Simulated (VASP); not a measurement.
# AlNi: single point with r2SCAN+D3(BJ)

AlNi:

```xyz
2
Lattice="1.9387 -1.9532 0.0000 1.9387 1.9532 0.0000 0.0000 0.0000 3.0994" Properties=species:S:1:pos:R:3 pbc="T T T"
Al    0.0000    0.0000    0.0000
Ni    1.9387    0.0000    1.5497
```

```json
{
 "Program": "VASP 6.6.1",
 "Task": "single point",
 "Functional": "r2SCAN",
 "Dispersion": "D3(BJ)",
 "Potentials or basis": "VASP PAW PBE potentials, release 64 (Al, Ni)",
 "Cutoff": "520 eV",
 "k mesh": "10 × 10 × 9",
 "Occupations": "fermi-dirac, width 0.05 eV",
 "Spin": "collinear spin, ferromagnetic start",
 "Starting moments": "[0.0, 2.0] μB",
 "Dipole correction": "no",
 "Further INCAR settings": "ALGO = Normal; EDIFF = 1e-06; NBANDS = 18"
}
```

| Quantity | Value |
| --- | --- |
| Pressure | -2.4 GPa |
| Net moment | 0.00 μB per cell |
| Valence electrons inside the program's atomic spheres | Al 0.82; Ni 9.54 |
| Dispersion energy per atom | -0.212 eV |

Stress tensor (GPa, compression positive):
```
 1.12  0.00  0.00
 0.00 -0.62  0.00
 0.00  0.00 -7.57
```

Levels at points of the mesh, in eV from the Fermi level:
Spin up:
```
           k point  band 5  band 6  band 7  band 8  band 9  band 10
(0.00, 0.00, 0.00)   -1.69   -1.44    3.15    7.41    7.54     7.58
(0.50, 0.00, 0.00)   -2.18   -1.57   -0.34    8.20    8.30     9.96
(0.50, 0.50, 0.00)   -2.53   -2.48   -0.83    2.34    3.55    11.66
```
Spin down:
```tsv
k point	band 4	band 5	band 6	band 7	band 8	band 9	band 10	band 11
(0.00, 0.00, 0.00)	-1.71	-1.69	-1.44	3.15	7.41	7.54	7.58	8.98
(0.50, 0.00, 0.00)	-2.85	-2.18	-1.57	-0.34	8.20	8.30	9.96	12.27
(0.50, 0.50, 0.00)	-2.53	-2.53	-2.48	-0.83	2.34	3.55	11.66	14.30
```

Run time: 3.9 min on 1 thread of Intel(R) Xeon(R) Platinum 8488C (Sapphire Rapids), with other jobs on the host, peak memory 0.23 GiB.

Caveat: three body term missing; the stress differs along the axes, from -8 to 1 GPa; the moments typed at the start vanished in this run; the PAW data sets were made with another functional, which shifts forces and pressure a little.
